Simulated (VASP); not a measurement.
Here is a VASP 6.6.1 calculation.

Contents of INCAR:

```
  ALGO = Normal
  EDIFF = 1E-6
  ENCUT = 500
  GGA = PE
  GGA_COMPAT = F
  ISIF = 2
  ISMEAR = 0
  LASPH = T
  LCHARG = F
  LREAL = F
  LWAVE = F
  NBANDS = 50
  NELM = 120
  PREC = Accurate
  SIGMA = 0.2
```

Contents of KPOINTS:

```
k-points
0
Gamma
  6 6 2
```

The input POSCAR:

```
Sn2TeS
1.0
    4.2709119451      0.0039611527      0.0016352297
   -2.1320561344      3.6936578140      0.0016226199
   -0.0003072335     -0.0072532950     15.4730253830
Sn Te S
4 2 2
Direct
    0.3305423630      0.6655985763      0.6198879957
    0.6688816937      0.3343124154      0.1198367592
    0.6627554532      0.3315768630      0.3519801796
    0.3371167434      0.6681113645      0.8521094753
    0.0021114269      0.0011816773      0.0084093448
   -0.0021227186     -0.0008271113      0.5083129676
    0.3302304852      0.6652498144      0.2697258757
    0.6704845531      0.3347964004      0.7697374020
```

Potentials or basis: VASP PAW PBE potentials, release 64 (Sn_d, Te, S).

Launch:

```bash
$ cat potpaw_PBE.64/Sn_d/POTCAR potpaw_PBE.64/Te/POTCAR potpaw_PBE.64/S/POTCAR > POTCAR
$ mpirun -np 1 vasp_std > vasp.out
```

(1) Estimate the largest force.

(2) What does it give for the pressure?

(3) Predict the band gap on the k mesh.

Answers

(1) 0.033 eV/Å.

(2) 0.0 GPa.

(3) 0.31 eV (least direct gap 0.84 eV).

Caveat: spin-orbit coupling is left out, which moves the levels of the heavy elements.

Time and hardware: the PBE single point behind this (8 atoms in its input) took 8 min on one MPI rank of Intel Xeon Platinum 8259CL (Skylake/Cascade Lake). The host was shared, so the time is rough.
